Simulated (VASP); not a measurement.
Here is a VASP 6.6.1 calculation.

INCAR

```
PREC     = Accurate       # precision mode
ENCUT    = 600            # plane-wave cutoff, eV
EDIFF    = 1E-6           # SCF threshold, eV
ISMEAR   = 0              # smearing method
SIGMA    = 0.2            # smearing width, eV
LREAL    = F              # projectors in reciprocal space
LASPH    = T              # aspherical terms in the spheres
NELM     = 200            # most SCF steps
ALGO     = Normal         # electronic algorithm
ISIF     = 2              # what is computed and relaxed
LWAVE    = F              # write WAVECAR
LCHARG   = F              # write CHGCAR
GGA      = PE             # functional
NBANDS   = 26             # bands
GGA_COMPAT= F            
LMAXMIX  = 6              # l up to which the mixer works
```

File KPOINTS:

```
regular mesh
0
Gamma
  6 6 6
```

The input POSCAR:

```
DyY2O
1.0
    1.7588582994      1.0154773102      8.7164276084
   -1.7588582994      1.0154773102      8.7164276084
    0.0000000000     -2.0309546277      8.7164276075
Y Dy O
2 1 1
Direct
    0.2191303914      0.2191303914      0.2191303914
    0.7808696086      0.7808696086      0.7808696086
    0.0000000000      0.0000000000      0.0000000000
    0.5000000000      0.5000000000      0.5000000000
```

Potentials or basis: VASP PAW PBE potentials, release 64 (Y_sv, Dy_3, O), 4f in core.

Launch:

```sh
$ cat potpaw_PBE.64/Y_sv/POTCAR potpaw_PBE.64/Dy_3/POTCAR potpaw_PBE.64/O/POTCAR > POTCAR
$ mpirun -np 1 vasp_std > vasp.out
```

Question: What does it give for the pressure?

Answer: -0.1 GPa.

Question: Estimate the band gap on the k mesh.

Answer: Zero (an odd number of electrons rules out a gap without spin polarisation).

Forces in eV/Å, atoms in the order of the input:
```
Y    0.000  0.000  0.003
Y    0.000  0.000 -0.003
Dy   0.000  0.000  0.000
O    0.000  0.000  0.000
```

Caveat: spin-orbit coupling is left out, which moves the levels of the heavy elements; the 4f electrons are frozen in the core, so they carry no moment and show no levels; an odd number of electrons without spin polarisation forces a metal; a magnetic or distorted state may lie lower; the run has no spin polarisation. With open d or f shells a metallic result of PBE can be an artefact of self-interaction; +U or a hybrid may open a gap.

Time and hardware: the PBE single point behind this (4 atoms in its input) took 6 min (wall time) on one MPI rank of Intel Xeon Platinum 8488C (Sapphire Rapids). The host was shared with other jobs, which can slow a run.
